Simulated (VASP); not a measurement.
Wanted: the native input for a VASP 6.6.1 run.

```yaml
Task: single point
Functional: PBE
Potentials_or_basis: VASP PAW PBE potentials, release 64 (W_sv, S)
Cutoff: 500 eV
k_mesh: 8 × 8 × 2
Occupations: methfessel-paxton, width 0.05 eV
Spin: no spin polarisation
Dipole_correction: no
Further_INCAR_settings: ALGO = Normal; EDIFF = 1e-06; NBANDS = 35
```

The structure of WS2 lies in POSCAR:

```
WS2
1.0
    3.1800000000      0.0000000000      0.0000000000
   -1.5900000000      2.7539610000      0.0000000000
    0.0000000000      0.0000000000     12.5000000000
W S
2 4
Direct
    0.3333333333      0.6666666667      0.2500000000
    0.6666666667      0.3333333333      0.7500000000
    0.3333333333      0.6666666667      0.6250000000
    0.6666666667      0.3333333333      0.1250000000
    0.3333333333      0.6666666667      0.8750000000
    0.6666666667      0.3333333333      0.3750000000
```

The input as run:

INCAR

```
ALGO = Normal
EDIFF = 1E-6
ENCUT = 500
GGA = PE
GGA_COMPAT = False
ISIF = 2
ISMEAR = 1
LASPH = True
LCHARG = False
LREAL = False
LWAVE = False
NBANDS = 35
NELM = 120
PREC = Accurate
SIGMA = 0.05
```

KPOINTS

```
k-points
0
Gamma
  8 8 2
```

Potentials or basis: VASP PAW PBE potentials, release 64 (W_sv, S).

Launch:

```sh
$ cat potpaw_PBE.64/W_sv/POTCAR potpaw_PBE.64/S/POTCAR > POTCAR
$ mpirun -np 1 vasp_std > vasp.out
```

It gave:

```
Pressure               : 2.2 GPa
Largest force          : 0.132 eV/Å
Band gap on the k mesh : 1.20 eV (least direct gap 2.19 eV)
```

Caveat: spin-orbit coupling is left out, which moves the levels of the heavy elements; this functional lacks dispersion, which binds layers or chains, so the pressure and a relaxed spacing across them are unreliable.

It took 55 s on 1 thread of Intel(R) Xeon(R) Processor (Emerald Rapids) (shared host), peak memory 0.24 GiB.
